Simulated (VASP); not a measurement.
Here is a VASP 6.6.1 calculation.

Contents of POSCAR:

```
H3Rh
1.0
    5.9005180000      0.0000000000      0.0000000000
    0.0000000000      5.9005180000      0.0000000000
    0.0000000000      0.0000000000      5.9005180000
Rh H
4 12
Direct
    0.2500000000      0.2500000000      0.2500000000
    0.2500000000      0.7500000000      0.7500000000
    0.7500000000      0.7500000000      0.2500000000
    0.7500000000      0.2500000000      0.7500000000
    0.1840000000      0.5000000000      0.0000000000
    0.0000000000      0.6840000000      0.5000000000
    0.8160000000      0.5000000000      0.0000000000
    0.0000000000      0.3160000000      0.5000000000
    0.0000000000      0.1840000000      0.5000000000
    0.5000000000      0.0000000000      0.6840000000
    0.0000000000      0.8160000000      0.5000000000
    0.5000000000      0.0000000000      0.3160000000
    0.3160000000      0.5000000000      0.0000000000
    0.5000000000      0.0000000000      0.1840000000
    0.6840000000      0.5000000000      0.0000000000
    0.5000000000      0.0000000000      0.8160000000
```

Contents of INCAR.step1:

```
PREC = Accurate
ENCUT = 550
ISMEAR = -1
SIGMA = 0.1182
LREAL = False
LASPH = True
NELM = 120
NBANDS = 50
GGA = PE
ALGO = Normal
EDIFF = 1E-5
LWAVE = True
LCHARG = False
GGA_COMPAT = False
```

The input INCAR.step2:

```
PREC = Accurate
ENCUT = 550
EDIFF = 1E-6
ISMEAR = -1
SIGMA = 0.1182
LREAL = False
LASPH = True
NELM = 120
ALGO = Normal
ISIF = 2
LWAVE = False
LCHARG = False
METAGGA = R2SCAN
LMIXTAU = True
NBANDS = 50
ISTART = 1
GGA_COMPAT = False
```

File KPOINTS:

```
regular mesh
0
Gamma
  6 6 6
```

Potentials or basis: VASP PAW PBE potentials, release 64 (Rh_pv, H).

Launch:

```sh
$ cat potpaw_PBE.64/Rh_pv/POTCAR potpaw_PBE.64/H/POTCAR > POTCAR
$ cp INCAR.step1 INCAR
$ mpirun -np 1 vasp_std > vasp.out
$ cp INCAR.step2 INCAR
$ mpirun -np 1 vasp_std > vasp.out
```

(1) Predict the largest force.

(2) What does it give for the pressure?

(3) What does it give for the band gap on the k mesh?

## Answers

(1) 1.293 eV/Å.

(2) -8.7 GPa.

(3) zero (bands 36 and 37 overlap by 0.19 eV).

Caveat: the cell stands under tension; the PAW data sets were made with another functional, which shifts forces and pressure a little.

Timing: the r2SCAN single point behind this (16 atoms in its input) needed 22 min of wall time on one MPI rank of Intel Xeon 8259CL. The host was shared with other jobs, which can slow a run.
